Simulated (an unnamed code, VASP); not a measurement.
# P in VASP and in the unnamed code

```
CELL_PARAMETERS angstrom
1.85898 1.07328 2.69708
-1.85898 1.07328 2.69708
0.00000 -2.14657 2.69708
ATOMIC_POSITIONS crystal
P 0.22708 0.22708 0.22708
P 0.77292 0.77292 0.77292
```

Alike in both runs: task single point; functional r2SCAN; k mesh 18 × 18 × 18; occupations gaussian, width 0.15 eV; no spin polarisation.

|  | VASP | unnamed code |
| --- | --- | --- |
| version | VASP 6.6.1 | unnamed code |
| potentials or method | VASP PAW PBE potentials, release 64 (P) | scalar-relativistic, plane waves, PAW |
| plane-wave cutoff (eV) | 520 | 500 |
| valence electrons in the cell | 10 | 10 |

The unnamed code gave:

```
gap on the k mesh at the Fermi level (eV)                     : none
pressure (GPa)                                                : -4.8
traceless stress, the component that is largest in VASP (GPa) : 14.68
rms of the force components (eV/Å)                            : 0.316
```

Question: Estimate VASP's values.

Answer: gap on the k mesh at the Fermi level (eV): none; pressure (GPa): -5.2; traceless stress, the component that is largest in VASP (GPa): 14.97; rms of the force components (eV/Å): 0.285.

VASP's potentials were made for PBE, not for r2SCAN. Atom by atom the forces differ by 0.031 eV/Å (rms over components). A gap of «none» marks a metal or a gap that the smearing closes.

Run times:

- unnamed code: 23 s of wall time on 1 thread of an Arm Neoverse V2, started by `dft run input.yaml --threads 1 --pin off --max-ram 2560MiB --backend cpu --events-out ev --progress --plain --runs-dir out`.

Each time is that of a single run on a host shared with other jobs, which can slow it. A run may also have computed things that aren't shown. The unnamed code was a development build.
